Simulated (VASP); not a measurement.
Crystal: HfH2F2.

```xyz
5
Lattice="-1.8147 1.8147 4.1634 1.8147 -1.8147 4.1634 1.8147 1.8147 -4.1634" Properties=species:S:1:pos:R:3 pbc="T T T"
Hf    0.0000    0.0000    0.0000
H     0.0000    1.8147    2.0817
H     1.8147    0.0000    2.0817
F     0.0000    0.0000    3.1642
F     0.0000    0.0000    5.1626
```

The cell was generated, and may not be a known phase.

- Program: VASP 6.6.1
- Task: relaxation of cell and atoms
- Functional: PBE
- Potentials or basis: VASP PAW PBE potentials, release 64 (Hf_pv, H, F)
- Cutoff: 600 eV
- k mesh: 6 × 6 × 6
- Occupations: gaussian, width 0.1 eV
- Spin: no spin polarisation

At the start: pressure -13.4 GPa; volume 10.97 Å³/atom.

Task: Where does the relaxation end?

Result: Over 35 steps the energy falls by 664.5 meV/atom and the volume is 11.39 Å³/atom (+3.8 %); space group I4/mmm (No. 139, to 0.1 Å) before and after.

The path:
| step | energy change (eV) | largest force (eV/Å) | pressure (GPa) | volume (Å³) |
| --- | --- | --- | --- | --- |
| 1 | 0.0000 | 1.8167 | -13.40 | 54.84 |
| 2 | -0.6164 | 0.0276 | -6.26 | 47.86 |
| 3 | -0.6451 | 0.3519 | -3.49 | 46.33 |
| 4 | -0.6454 | 0.3855 | -3.16 | 46.17 |
| 5 | -0.7050 | 0.2980 | 1.34 | 44.30 |
| 6 | -0.7072 | 0.4652 | 2.40 | 43.93 |
| 7 | -0.7856 | 0.8661 | 2.77 | 43.65 |
| 8 | -1.1849 | 2.1346 | 5.43 | 42.54 |
| 9 | -1.3356 | 4.2949 | 44.71 | 39.10 |
| 10 | -1.5328 | 3.8602 | 14.47 | 41.16 |
| 11 | -1.6105 | 4.5419 | 25.54 | 40.19 |
| 12 | -1.5690 | 4.6742 | 30.74 | 39.84 |
| 13 | -1.5878 | 4.6411 | 28.90 | 39.96 |
| 14 | -1.5913 | 4.6257 | 29.15 | 39.96 |
| 15 | -1.6006 | 4.5765 | 29.98 | 39.95 |
| 16 | -1.6137 | 4.4615 | 31.70 | 39.92 |
| 17 | -1.6141 | 4.1568 | 35.65 | 39.86 |
| 18 | -1.6179 | 4.2832 | 34.11 | 39.88 |
| 19 | -1.6340 | 4.2145 | 33.94 | 39.92 |
| 20 | -1.6812 | 4.0109 | 33.43 | 40.03 |
| 21 | -1.7712 | 3.6193 | 32.45 | 40.26 |
| 22 | -1.9345 | 2.8927 | 30.71 | 40.71 |
| 23 | -2.2019 | 1.6342 | 27.91 | 41.62 |
| 24 | -2.5464 | 0.3240 | 24.64 | 43.48 |
| 25 | -2.6500 | 3.5924 | 25.00 | 47.35 |
| 26 | -2.9784 | 2.2720 | 14.40 | 49.98 |
| 27 | -3.1823 | 0.6922 | 2.33 | 54.10 |
| 28 | -3.1875 | 0.4590 | 0.62 | 54.84 |
| 29 | -3.2165 | 0.4567 | 0.59 | 55.07 |
| 30 | -3.2838 | 0.4361 | 0.62 | 55.78 |
| 31 | -3.3089 | 0.2892 | 1.23 | 57.12 |
| 32 | -3.3191 | 0.3647 | 0.93 | 56.63 |
| 33 | -3.3191 | 0.3586 | 0.95 | 56.68 |
| 34 | -3.3220 | 0.1001 | -0.83 | 57.05 |
| 35 | -3.3226 | 0.0344 | -0.32 | 56.94 |

Final structure:
```
CELL_PARAMETERS angstrom
-2.17351 2.17351 3.01322
2.17351 -2.17351 3.01322
2.17351 2.17351 -3.01322
ATOMIC_POSITIONS crystal
Hf 0.00000 0.00000 0.00000
H 0.75000 0.25000 0.50000
H 0.25000 0.75000 0.50000
F 0.31810 0.31810 0.00000
F 0.68190 0.68190 0.00000
```

Time and hardware: the PBE cell relaxation behind this (5 atoms in its input) took 32 min of wall time on one MPI rank of Intel Xeon 8259CL. Command: `mpirun -np 1 vasp_std > vasp.out`. The host was shared, so the time is rough.
